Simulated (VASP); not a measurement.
# LiH (Fm-3m) in VASP: settings compared

The runs below take LiH through single point, with r2SCAN, HSE06, PBE0.

Everything below comes from runs of VASP 6.6.1. Logs are shortened: lines on timing, memory, paths and dates and some standing lists are left out, and cuts for length are marked.

### 1 The cell of the first run

The structure is cubic, space group Fm-3m (No. 225). Conventional cell: a = 3.997 Å, b = 3.997 Å, c = 3.997 Å, α = 90.00°, β = 90.00°, γ = 90.00°. Within 2.6 Å of Li (site symmetry m-3m) lie 6 H at 2.00 Å. Within 2.6 Å of H (site symmetry m-3m) lie 6 Li at 2.00 Å.

### 2 Single point, r2SCAN

Input file POSCAR:

```
LiH
1.0
    0.0000000000      1.9984726947      1.9984726947
    1.9984726947      0.0000000000      1.9984726947
    1.9984726947      1.9984726947      0.0000000000
Li H
1 1
Direct
    0.0000000000      0.0000000000      0.0000000000
    0.5000000000      0.5000000000      0.5000000000
```

Input file INCAR.step1:

```
SYSTEM = LiH
ALGO = Normal ; EDIFF = 1E-4
ENCUT = 520 ; GGA = PE
ISMEAR = 0 ; LASPH = .True.
LCHARG = .False. ; LREAL = .False.
LWAVE = .True. ; NBANDS = 9
NELM = 100 ; PREC = Accurate
SIGMA = 0.01
```

Input file INCAR.step2:

```
SYSTEM = LiH
ALGO = Normal ; EDIFF = 1E-6
ENCUT = 520 ; ISIF = 2
ISMEAR = 0 ; ISTART = 1
LASPH = .True. ; LCHARG = .True.
LELF = .True. ; LMIXTAU = .True.
LREAL = .False. ; LVHAR = .True.
LWAVE = .False. ; METAGGA = R2SCAN
NBANDS = 9 ; NELM = 100
PREC = Accurate ; SIGMA = 0.01
```

Input file KPOINTS:

```
k-points
0
Gamma
  8 8 8
  0 0 0
```

Potentials or basis: VASP PAW PBE potentials, release 64 (Li_sv, H).

Run with:

```
cat potpaw_PBE.64/Li_sv/POTCAR potpaw_PBE.64/H/POTCAR > POTCAR
cp INCAR.step1 INCAR
mpirun -np 1 vasp_std > vasp.out
cp INCAR.step2 INCAR
mpirun -np 1 vasp_std > vasp.out
```

OUTCAR:

```text
SYSTEM = LiH
   EDIFF = 1E-6
   ENCUT = 520
   ISIF = 2
   ISMEAR = 0
   ISTART = 1
   LASPH = .True.
   LREAL = .False.
   METAGGA = R2SCAN
   NELM = 100
   PREC = Accurate

 ion  position               nearest neighbor table
   1  0.000  0.000  0.000-
   2  0.500  0.500  0.500-

  LATTYP: Found a face centered cubic cell.
 ALAT       =     3.9969453894

  Lattice vectors:

 A1 = (   0.0000000000,   1.9984726947,   1.9984726947)
 A2 = (   1.9984726947,   0.0000000000,   1.9984726947)
 A3 = (   1.9984726947,   1.9984726947,   0.0000000000)

Analysis of symmetry for initial positions (statically):
=====================================================================
 Subroutine PRICEL returns:
 Original cell was already a primitive cell.

 Routine SETGRP: Setting up the symmetry group for a
 face centered cubic supercell.

 Subroutine GETGRP returns: Found 48 space group operations
 (whereof 48 operations were pure point group operations)
 out of a pool of 48 trial point group operations.

The static configuration has the point symmetry O_h .

Analysis of symmetry for dynamics (positions and initial velocities):
=====================================================================
 Subroutine PRICEL returns:
 Original cell was already a primitive cell.

 Routine SETGRP: Setting up the symmetry group for a
 face centered cubic supercell.

 Subroutine GETGRP returns: Found 48 space group operations
 (whereof 48 operations were pure point group operations)
 out of a pool of 48 trial point group operations.

The dynamic configuration has the point symmetry O_h .

 Subroutine INISYM returns: Found 48 space group operations
 (whereof 48 operations are pure point group operations),
 and found     1 'primitive' translations

----------------------------------------------------------------------------------------

                                     Primitive cell

  volume of cell :      15.9634

  direct lattice vectors                    reciprocal lattice vectors
     0.000000000  1.998472695  1.998472695    -0.250191059  0.250191059  0.250191059
     1.998472695  0.000000000  1.998472695     0.250191059 -0.250191059  0.250191059
     1.998472695  1.998472695  0.000000000     0.250191059  0.250191059 -0.250191059

  length of vectors
     2.826267189  2.826267189  2.826267189     0.433343626  0.433343626  0.433343626

  position of ions in fractional coordinates (direct lattice)
     0.000000000  0.000000000  0.000000000
     0.500000000  0.500000000  0.500000000

  ion indices of the primitive-cell ions
   primitive index   ion index
                 1           1
                 2           2

----------------------------------------------------------------------------------------

 KPOINTS: k-points

Automatic generation of k-mesh.
 Grid dimensions read from file:
 generate k-points for:    8    8    8

 Generating k-lattice:

  Cartesian coordinates                     Fractional coordinates (reciprocal lattice)
    -0.031273882  0.031273882  0.031273882     0.125000000  0.000000000  0.000000000
     0.031273882 -0.031273882  0.031273882     0.000000000  0.125000000  0.000000000
     0.031273882  0.031273882 -0.031273882     0.000000000  0.000000000  0.125000000

  Length of vectors
     0.054167953  0.054167953  0.054167953

  Shift w.r.t. Gamma in fractional coordinates (k-lattice)
     0.000000000  0.000000000  0.000000000

 Subroutine IBZKPT returns following result:
 ===========================================

 Found     29 irreducible k-points:

 Following reciprocal coordinates:
            Coordinates               Weight
  0.000000  0.000000  0.000000      1.000000
  0.125000  0.000000  0.000000      8.000000
  0.250000  0.000000  0.000000      8.000000
  0.375000  0.000000  0.000000      8.000000
  0.500000  0.000000  0.000000      4.000000
  0.125000  0.125000  0.000000      6.000000
[... 16 lines left out ...]
  0.500000  0.250000  0.125000     48.000000
 -0.375000  0.250000  0.125000     24.000000
 [... further k-points ...]
   k-points           NKPTS =     29   k-points in BZ     NKDIM =     29   number of bands    NBANDS=      9
   number of dos      NEDOS =    301   number of ions     NIONS =      2
   total plane-waves  NPLWV =  13824
   dimension x,y,z NGX =    24 NGY =   24 NGZ =   24
   dimension x,y,z NGXF=    48 NGYF=   48 NGZF=   48
   ions per type =               1   1
   NGX,Y,Z   is equivalent  to a cutoff of  14.12, 14.12, 14.12 a.u.
   NGXF,Y,Z  is equivalent  to a cutoff of  28.23, 28.23, 28.23 a.u.
 SYSTEM =  LiH
   PREC   = accura    normal or accurate (medium, high low for compatibility)
   ISTART =      1    job   : 0-new  1-cont  2-samecut
   ICHARG =      0    charge: 1-file 2-atom 10-const
   ISPIN  =      1    spin polarized calculation?
   LNONCOLLINEAR =      F non collinear calculations
   LSORBIT =      F    spin-orbit coupling
   LASPH  =      T    aspherical Exc in radial PAW
   ENCUT  =  520.0 eV  38.22 Ry    6.18 a.u.   5.25  5.25  5.25*2*pi/ulx,y,z
   NELM   =    100;   NELMIN=  2; NELMDL=  0     # of ELM steps
   EDIFF  = 0.1E-05   stopping-criterion for ELM
   LREAL  =      F    real-space projection
   EDIFFG = 0.1E-04   stopping-criterion for IOM
   NSW    =      0    number of steps for IOM
   IBRION =     -1    ionic relax: 0-MD 1-quasi-New 2-CG
   NFREE  =      0    steps in history (QN), initial steepest desc. (CG)
   ISIF   =      2    stress and relaxation
   ISYM   =      2    0-nonsym 1-usesym 2-fastsym
   POTIM  = 0.5000    time-step for ionic-motion
   TEBEG  =    0.0;   TEEND  =   0.0 temperature during run
   PSTRESS=    0.0 pullay stress
   NELECT =       4.0000    total number of electrons
   NUPDOWN=      -1.0000    fix difference up-down
   EMIN   =  10.00;   EMAX   =-10.00  energy-range for DOS
   EFERMI =   0.00;   METHOD = LEGACY
   ISMEAR =     0;   SIGMA  =   0.01  broadening in eV -4-tet -1-fermi 0-gaus
   EFERMI_NEDOS =   21; number of points for ismear=-14 and -15
   IALGO  =     38    algorithm
   IMIX   =      4    mixing-type and parameters
     AMIX     =   0.40;   BMIX     =  1.00
     AMIX_MAG =   1.60;   BMIX_MAG =  1.00
  volume/ion in A,a.u.               =       7.98        53.86
  Fermi-wavevector in a.u.,A,eV,Ry     =   1.032096  1.950378 14.493217  1.065221
  Thomas-Fermi vector in A             =   2.166276
   LORBIT       =      0    0 simple, 1 ext, 2 COOP (PROOUT), +10 PAW based schemes
   METAGGA = R2SCAN    functional components
   LHFCALC =     F    Hartree Fock is set to
   AEXX    =    0.0000 exact exchange contribution
   IVDW    =     0    specifies the selected vdW correction
   LEPSILON=     F    determine dielectric tensor
   LRPA    =     F    only Hartree local field effects (RPA)
 non-spin polarized calculation
 Gauss-broadening in eV      SIGMA  =   0.01
  energy-cutoff  :      520.00
  volume of cell :       15.96
 maximum number of plane-waves:       445
 NGX is ok and might be reduce to    24

 number of electron       3.9999996 magnetization

 Free energy of the ion-electron system (eV)
  ---------------------------------------------------
  ext. energy  EPLUGINS =         0.00000000
  ---------------------------------------------------
  free energy    TOTEN  =        -6.81749226 eV

  energy without entropy =       -6.81749226  energy(sigma->0) =       -6.81749226

 E-fermi :  -0.0534     XC(G=0):  -8.8540

 val. band max:       -0.1466937197   @ k =   0.5000   0.5000   0.0000
 cond. band min:       3.4307731445   @ k =   0.5000   0.5000   0.0000
 fundamental gap:      3.5774668643
 Fermi energy:        -0.0533633240

 k-point     1 :       0.0000    0.0000    0.0000
  band No.  band energies     occupation
      1     -45.8713      2.00000
      2      -5.6257      2.00000
      3      17.6103      0.00000
      4      19.3464      0.00000
      5      19.3464      0.00000
      6      19.3470      0.00000
      7      23.7863      0.00000
      8      23.7863      0.00000
      9      23.7865      0.00000

 k-point     2 :       0.1250    0.0000    0.0000
  band No.  band energies     occupation
      1     -45.8647      2.00000
      2      -5.3445      2.00000
      3      14.9659      0.00000
      4      17.9949      0.00000
      5      18.7055      0.00000
      6      18.7060      0.00000
      7      23.7322      0.00000
      8      25.2113      0.00000
      9      25.2116      0.00000

 k-point     3 :       0.2500    0.0000    0.0000
  band No.  band energies     occupation
      1     -45.8483      2.00000
      2      -4.5418      2.00000
      3      10.5240      0.00000
      4      16.3922      0.00000
      5      17.9686      0.00000
      6      17.9691      0.00000
      7      23.3430      0.00000
      8      23.3433      0.00000
      9      25.4105      0.00000

 k-point     4 :       0.3750    0.0000    0.0000
  band No.  band energies     occupation
      1     -45.8319      2.00000
      2      -3.4414      2.00000
      3       7.0068      0.00000
      4      15.2687      0.00000
      5      17.8460      0.00000
      6      17.8465      0.00000
      7      20.8795      0.00000
      8      20.8797      0.00000
      9      27.8185      0.00000
[... 205 lines left out ...]
 k-point    22 :       0.3750    0.2500    0.1250
  band No.  band energies     occupation
      1     -45.8363      2.00000
      2      -3.7511      2.00000
      3      10.3222      0.00000
      4      11.1353      0.00000
      5      15.3491      0.00000
      6      19.4187      0.00000
      7      21.4317      0.00000
      8      25.0182      0.00000
      9      29.3811      0.00000

 k-point    23 :       0.5000    0.2500    0.1250
  band No.  band energies     occupation
      1     -45.8233      2.00000
      2      -2.5753      2.00000
      3       7.1884      0.00000
      4       9.8643      0.00000
      5      14.6561      0.00000
      6      18.4234      0.00000
      7      23.7054      0.00000
      8      25.8121      0.00000
      9      28.7338      0.00000

 k-point    24 :      -0.3750    0.2500    0.1250
  band No.  band energies     occupation
      1     -45.8180      2.00000
      2      -1.8737      2.00000
      3       5.6900      0.00000
      4       9.5469      0.00000
      5      14.3973      0.00000
      6      17.9537      0.00000
      7      24.3846      0.00000
      8      27.8257      0.00000
      9      29.2990      0.00000

 [... further k-points ...]

------------------------ aborting loop because EDIFF is reached ----------------------------------------

  FORCE on cell =-STRESS in cart. coord.  units (eV):
  Direction    XX          YY          ZZ          XY          YZ          ZX
  --------------------------------------------------------------------------------------
  -------------------------------------------------------------------------------------
  Total       -0.0271841     -0.0271841     -0.0271841     -0.0000000     -0.0000000      0.0000000
  in kB       -2.7283573     -2.7283573     -2.7283573     -0.0000000     -0.0000000      0.0000000
  external PRESSURE =      -2.7283573 kB  Pullay stress =       0.0000000 kB

 VOLUME and BASIS-vectors are now :
 -----------------------------------------------------------------------------
  energy-cutoff  :      520.00
  volume of cell :       15.96
      direct lattice vectors                 reciprocal lattice vectors
     0.000000000  1.998472695  1.998472695    -0.250191059  0.250191059  0.250191059
     1.998472695  0.000000000  1.998472695     0.250191059 -0.250191059  0.250191059
     1.998472695  1.998472695  0.000000000     0.250191059  0.250191059 -0.250191059

 POSITION                                       TOTAL-FORCE (eV/Angst)
 -----------------------------------------------------------------------------------
      0.00000      0.00000      0.00000        -0.000000     -0.000000     -0.000000
      1.99847      1.99847      1.99847         0.000000      0.000000      0.000000
 -----------------------------------------------------------------------------------
    total drift:                                0.000000     -0.000000     -0.000000

  FREE ENERGIE OF THE ION-ELECTRON SYSTEM (eV)
  ---------------------------------------------------
  free  energy   TOTEN  =        -6.8174922633 eV

  energy  without entropy=       -6.8174922633  energy(sigma->0) =       -6.81749226
```

It took 12 s on 1 thread of Intel Xeon Platinum 8488C (Sapphire Rapids), shared host; peak memory 0.13 GiB.

What came out:

```yaml
Free_energy: -6.8175 eV
Band_gap_on_the_k_mesh: 3.58 eV
```

Levels at points of the mesh, in eV from the valence-band top:
| k point | band 1 | band 2 | band 3 | band 4 | band 5 |
| --- | --- | --- | --- | --- | --- |
| (0.00, 0.00, 0.00) | -45.72 | -5.48 | 17.76 | 19.49 | 19.49 |
| (0.50, 0.00, 0.00) | -45.68 | -2.66 | 5.69 | 15.02 | 18.24 |
| (0.50, 0.50, 0.00) | -45.66 | 0.00 | 3.58 | 11.79 | 11.79 |

Caveat: the cutoff is under 1.25 times the usual one of these potentials, so pressure, stress and relaxed cells hold a basis-set (Pulay) error; the PAW data sets were made with another functional, which shifts forces and pressure a little.

### 3 Single point, HSE06

POSCAR is that of step 2.

Input file INCAR.step1:

```
ALGO = Normal ; EDIFF = 1E-5
ENCUT = 520 ; GGA = PE
ISIF = 2 ; ISMEAR = 0
LASPH = T ; LCHARG = F
LREAL = F ; LWAVE = T
NBANDS = 9 ; NELM = 100
PREC = Accurate ; SIGMA = 0.01
```

Input file INCAR.step2:

```
ALGO = Normal ; EDIFF = 1E-7
ENCUT = 520 ; GGA = PE
HFSCREEN = 0.2079 ; ISIF = 2
ISMEAR = 0 ; ISTART = 1
LASPH = T ; LCHARG = F
LHFCALC = T ; LREAL = F
LWAVE = F ; NBANDS = 9
NELM = 100 ; PREC = Accurate
PRECFOCK = Normal ; SIGMA = 0.01
```

Input file KPOINTS:

```
k-points
0
Gamma
  8 8 8
```

Potentials or basis: VASP PAW PBE potentials, release 64 (Li_sv, H).

Run with:

```
cat potpaw_PBE.64/Li_sv/POTCAR potpaw_PBE.64/H/POTCAR > POTCAR
cp INCAR.step1 INCAR
mpirun -np 1 vasp_std > vasp.out
cp INCAR.step2 INCAR
mpirun -np 1 vasp_std > vasp.out
```

It took 2.8 min on 1 thread of Intel Xeon Platinum 8488C (Sapphire Rapids), shared host; peak memory 0.24 GiB.

Results (log left out):

```yaml
Free_energy: -6.7867 eV
Band_gap_on_the_k_mesh: 3.96 eV
```

Levels at points of the mesh, in eV from the valence-band top:
| k point | band 1 | band 2 | band 3 | band 4 | band 5 | band 6 | band 7 |
| --- | --- | --- | --- | --- | --- | --- | --- |
| (0.00, 0.00, 0.00) | -47.28 | -6.11 | 18.06 | 19.56 | 19.56 | 19.56 | 24.18 |
| (0.50, 0.00, 0.00) | -47.23 | -2.90 | 5.98 | 15.34 | 18.10 | 18.10 | 20.70 |
| (0.50, 0.50, 0.00) | -47.21 | 0.00 | 3.96 | 12.22 | 12.22 | 15.34 | 19.06 |

Caveat: the cutoff is under 1.25 times the usual one of these potentials, so pressure, stress and relaxed cells hold a basis-set (Pulay) error; the PAW data sets were made with another functional, which shifts forces and pressure a little.

### 4 Single point, PBE0

POSCAR is that of step 3.

Input file INCAR.step1:

```
PREC = Accurate
ENCUT = 520
EDIFF = 1E-5
ISMEAR = 0
SIGMA = 0.01
LREAL = F
LASPH = T
NELM = 80
ALGO = Normal
ISIF = 2
LWAVE = T
LCHARG = F
NBANDS = 9
GGA = PE
```

Input file INCAR.step2:

```
PREC = Accurate
ENCUT = 520
EDIFF = 1E-6
ISMEAR = 0
SIGMA = 0.01
LREAL = F
LASPH = T
NELM = 80
ALGO = Normal
ISIF = 2
LWAVE = F
LCHARG = F
GGA = PE
LHFCALC = T
AEXX = 0.25
PRECFOCK = Normal
NBANDS = 9
ISTART = 1
```

Input file KPOINTS:

```
Automatic mesh
0
Gamma
  8 8 8
```

Run with:

```
cat potpaw_PBE.64/Li_sv/POTCAR potpaw_PBE.64/H/POTCAR > POTCAR
cp INCAR.step1 INCAR
mpirun -np 1 vasp_std > vasp.out
cp INCAR.step2 INCAR
mpirun -np 1 vasp_std > vasp.out
```

Wall time 92 s (1 thread of Intel Xeon Platinum 8488C (Sapphire Rapids), shared host); peak memory 0.14 GiB.

It converged, with:

```yaml
Free_energy: -7.1372 eV
Band_gap_on_the_k_mesh: 4.67 eV
```

Levels at points of the mesh, in eV from the valence-band top:
```
           k point  band 1  band 2  band 3  band 4  band 5
(0.00, 0.00, 0.00)  -47.34   -6.18   18.82   20.34   20.34
(0.50, 0.00, 0.00)  -47.29   -2.95    6.72   16.09   18.86
(0.50, 0.50, 0.00)  -47.27    0.00    4.67   12.98   12.98
```

Caveat: the cutoff is under 1.25 times the usual one of these potentials, so pressure, stress and relaxed cells hold a basis-set (Pulay) error; the PAW data sets were made with another functional, which shifts forces and pressure a little.

### 5 Summary

```tsv
level	grid for exact exchange (PRECFOCK)	share of exact exchange	screening parameter	gap on the mesh (eV)
r2SCAN	-	-	-	3.58
HSE06	Normal	0.25	0.2079 1/Å	3.96
PBE0	Normal	0.25	-	4.67
```

Alike in all rows: task single point; potentials or basis VASP PAW PBE potentials, release 64 (Li_sv, H); no spin polarisation; cell as given; k mesh 8 × 8 × 8; cutoff (eV) 520; smearing gaussian 0.01 eV.

On the cell as given the gap runs from 3.58 eV (r2SCAN) to 4.67 eV (PBE0).

Caveats: the cutoff is under 1.25 times the usual one of these potentials, so pressure, stress and relaxed cells hold a basis-set (Pulay) error; the PAW data sets were made with another functional, which shifts forces and pressure a little.

Absolute energies hang on the potentials; compare differences alone.
